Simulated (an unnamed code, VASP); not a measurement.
Ta: VASP beside the unnamed code

```
CELL_PARAMETERS angstrom
4.64181 0.00000 0.00000
2.32091 4.01993 0.00000
0.00000 0.00000 28.31758
ATOMIC_POSITIONS crystal
Ta 0.66667 0.66667 0.29270
Ta 0.00000 0.00000 0.31887
Ta 0.33333 0.33333 0.34612
Ta 0.66667 0.66667 0.38486
Ta 0.00000 0.00000 0.41552
Ta 0.33333 0.33333 0.44872
Ta 0.66667 0.66667 0.48483
Ta 0.00000 0.00000 0.51517
Ta 0.33333 0.33333 0.55128
Ta 0.66667 0.66667 0.58448
Ta 0.00000 0.00000 0.61514
Ta 0.33333 0.33333 0.65388
Ta 0.66667 0.66667 0.68113
Ta 0.00000 0.00000 0.70730
```

Alike in both runs: functional PBEsol; k mesh 8 × 8 × 1; no spin polarisation.

The unnamed code relaxed the structure, and its values are those at the end. VASP's run is a single point on that final structure, the one shown.

|  | VASP | unnamed code |
| --- | --- | --- |
| version | VASP 6.6.1 | unnamed code |
| potentials or method | VASP PAW PBE potentials, release 64 (Ta_pv) | plane-wave PAW, scalar-relativistic |
| plane-wave cutoff (eV) | 520 | 420 |
| occupations | methfessel-paxton of order 1, width 0.1 eV | cold, width 0.1 eV |
| valence electrons in the cell | 154 | 182 |

The unnamed code gave:

| Item | Value |
| --- | --- |
| rms of the force components (eV/Å) | 0.002 |

Question: What did VASP give for the same quantities?

Answer: rms of the force components (eV/Å): 0.009.

VASP's potentials were made for PBE, not for PBEsol, and the unnamed code warns of the same on its side. VASP's potentials hold 154 valence electrons a cell and the unnamed code's 182, so a difference there can come from the potentials and not from the codes. The unnamed code's warnings: vacuum below fermi.

Neither program's run includes spin-orbit coupling.

How long it took:

|  | VASP | unnamed code |
| --- | --- | --- |
| wall time | not given | 202 s |
| run on | 1 core | 2 threads |
| processor | Intel Xeon 8259CL | Intel Xeon at 2.6 GHz (Ice Lake) |
| launch command | `mpirun -np 1 vasp_std > vasp.out` | `dft run input.yaml --threads 2 --pin off --max-ram 4096MiB --backend cpu --events-out ev --progress --plain --runs-dir out` |

Each time is that of a single run on a host shared with other jobs, which can slow it. The unnamed code's time covers its whole relaxation, of 6 steps. The unnamed code was a development build. These times show the scale of the cost.
